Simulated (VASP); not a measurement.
**Fe2Si: single point with PBE**

Crystal: Fe2Si.

```
CELL_PARAMETERS angstrom
-2.82559 2.82559 2.34996
2.82559 -2.82559 2.34996
2.82559 2.82559 -2.34996
ATOMIC_POSITIONS crystal
Si 0.25000 0.25000 0.00000
Si 0.75000 0.75000 0.00000
Fe 0.66610 0.16610 0.83220
Fe 0.16610 0.33390 0.50000
Fe 0.33390 0.83390 0.16780
Fe 0.83390 0.66610 0.50000
```

* Program: VASP 6.6.1
* Task: single point
* Functional: PBE
* Potentials or basis: VASP PAW PBE potentials, release 64 (Si, Fe_sv)
* Cutoff: 690 eV
* k mesh: 5 × 5 × 5
* Occupations: fermi-dirac, width 0.0204 eV
* Spin: no spin polarisation

```yaml
Pressure: -21.3 GPa
Largest_force: 0.445 eV/Å
Band_gap_on_the_k_mesh: zero (bands 36 and 37 overlap by 0.29 eV)
```

Forces in eV/Å, atoms in the order of the input:
```
Si   0.000  0.000  0.000
Si   0.000  0.000  0.000
Fe  -0.314 -0.314  0.000
Fe   0.314 -0.314  0.000
Fe   0.314  0.314  0.000
Fe  -0.314  0.314  0.000
```

Stress tensor (GPa, compression positive):
```
-25.71   0.00   0.00
  0.00 -25.71   0.00
  0.00   0.00 -12.58
```

Levels at points of the mesh, in eV from the Fermi level:
| k point | band 32 | band 33 | band 34 | band 35 | band 36 | band 37 | band 38 | band 39 | band 40 | band 41 |
| --- | --- | --- | --- | --- | --- | --- | --- | --- | --- | --- |
| (0.00, 0.00, 0.00) | -0.64 | -0.64 | -0.52 | -0.28 | -0.28 | 0.17 | 0.95 | 1.43 | 1.43 | 2.71 |

Run time: 70 s on 1 thread of Intel(R) Xeon(R) Platinum 8488C (Sapphire Rapids), on a shared host, peak memory 0.27 GiB.

Caveat: the stress differs along the axes, from -26 to -13 GPa; the run has no spin polarisation. Spin polarisation is off, so any magnetic state and its effect on volume and gap are missing.
